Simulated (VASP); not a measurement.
A run of VASP 6.6.1 is set up as follows.

File INCAR:

```
SYSTEM = K
PREC = Accurate
ENCUT = 500
EDIFF = 1E-6
ISMEAR = -1
SIGMA = 0.1
LREAL = .False.
LASPH = .True.
NELM = 120
ALGO = Normal
ISIF = 2
LWAVE = .False.
LCHARG = .False.
GGA = PS
NBANDS = 16
GGA_COMPAT = .False.
```

KPOINTS

```
Automatic mesh
0
Gamma
  6 6 3
  0 0 0
```

Contents of POSCAR:

```
K
1.0
    4.6232475261      0.0101900021      0.0000000000
   -2.1527139496      4.0914965691      0.0000000000
    0.0000000000      0.0000000000      7.5740845540
K
2
Direct
    0.8209905321      0.1790094679      0.2500000000
    0.1790094679      0.8209905321      0.7500000000
```

Potentials or basis: VASP PAW PBE potentials, release 64 (K_sv).

Command:

```bash
$ cat potpaw_PBE.64/K_sv/POTCAR > POTCAR
$ mpirun -np 1 vasp_std > vasp.out
```

Question: Predict the pressure.

Answer: 0.0 GPa.

Question: What does it give for the band gap on the k mesh?

Answer: Zero (bands 9 and 10 overlap by 1.85 eV).

Caveat: the PAW data sets were made with another functional, which shifts forces and pressure a little.

The PBEsol single point behind this (2 atoms in its input) took 74 s (wall time) on one MPI rank of Intel Xeon 8481C. The host was shared, so the time is rough.
